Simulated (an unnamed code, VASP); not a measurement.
**One calculation of TiB2, two programs**

INCAR

```
PREC     = Accurate       # precision mode
ENCUT    = 1230           # plane-wave cutoff, eV
EDIFF    = 1E-6           # SCF threshold, eV
ISMEAR   = -1             # smearing method
SIGMA    = 0.05           # smearing width, eV
LREAL    = F              # projectors in reciprocal space
LASPH    = T              # aspherical terms in the spheres
NELM     = 200            # most SCF steps
ALGO     = Normal         # electronic algorithm
ISIF     = 2              # what is computed and relaxed
LWAVE    = F              # write WAVECAR
LCHARG   = F              # write CHGCAR
LMAXMIX  = 4              # l up to which the mixer works
LDAU     = T              # DFT+U
LDAUTYPE = 2            
LDAUL    = 2 -1           # shell
LDAUU    = 5 0            # U, eV
LDAUJ    = 0 0          
LDAUPRINT= 1            
GGA      = CA             # functional
NBANDS   = 16             # bands
GGA_COMPAT= F
```

File KPOINTS:

```
regular mesh
0
Gamma
  10 10 8
```

Contents of POSCAR:

```
TiB2
1.0
    3.0292000000      0.0000000000      0.0000000000
   -1.5146000000      2.6233641531      0.0000000000
    0.0000000000      0.0000000000      3.2284000000
Ti B
1 2
Direct
    0.0000000000      0.0000000000      0.0000000000
    0.6666666667      0.3333333333      0.5000000000
    0.3333333333      0.6666666667      0.5000000000
```

input.yaml

```yaml
crystal:
  lattice:
    - [3.0292, 0.0, 0.0]
    - [-1.5146, 2.6233641531, 0.0]
    - [0.0, 0.0, 3.2284]
  atoms:
    - { symbol: Ti, position: [0.0, 0.0, 0.0] }
    - { symbol: B, position: [0.6666666667, 0.3333333333, 0.5] }
    - { symbol: B, position: [0.3333333333, 0.6666666667, 0.5] }
hamiltonian:
  xc: lda
  pseudopotentials: { kind: paw }
  hubbard: { sites: [{ species: Ti, l: d, u_eff: 5.0 }] }
kpoints:
  mp_grid: { grid: [10, 10, 8] }
scf:
  occupations: { method: fermi_dirac, width: 0.05 }
  n_extra_bands: 7
output:
  forces: true
  stress: true
  eigenvalues: true
  dos: { projected: true, de: 0.05, nscf_kmesh: { grid: [15, 15, 12] } }
  write_density: true
  write_potential: true
  elf: true
  volumetric_format: npy
```

Alike in both runs: functional LDA; k mesh 10 × 10 × 8; occupations fermi-dirac, width 0.05 eV; no spin polarisation; Hubbard terms Ti d U = 5.0 eV.

|  | VASP | unnamed code |
| --- | --- | --- |
| version | VASP 6.6.1 | unnamed code |
| potentials or method | VASP PAW LDA potentials, release 64 (Ti_sv, B_h) | unnamed-code PAW |
| plane-wave cutoff (eV) | 1230 | 420 |
| valence electrons in the cell | 18 | 18 |
| task | single point | projected density of states |

|  | VASP | unnamed code | unnamed code less VASP |
| --- | --- | --- | --- |
| gap on the k mesh at the Fermi level (eV) | none | none | - |
| pressure (GPa) | -0.6 | -6.7 | -6.07 |
| traceless stress, the component that is largest in VASP (GPa) | 2.59 | 2.34 | -0.244 |

LDA's correlation is that of Perdew and Zunger in VASP and of Perdew and Wang (1992) in the unnamed code. The programs project onto different local orbitals, so the same U acts differently, and such runs can settle in different states. A gap of «none» marks a metal or a gap that the smearing closes.

Cost of the runs:

|  | VASP | unnamed code |
| --- | --- | --- |
| wall time | not given | 4 s |
| run on | 1 core | 2 threads |
| processor | Intel Xeon Platinum 8259CL (Skylake/Cascade Lake) | Arm Neoverse V1 |
| launch command | `mpirun -np 1 vasp_std > vasp.out` | `dft run input.yaml --threads 2 --pin off --max-ram 5632MiB --backend cpu --events-out ev --progress --plain --runs-dir out` |

Each time is that of a single run on a shared host, so it is rough. A time includes anything else that the run computed. The unnamed code was a development build. These times show the scale of the cost.
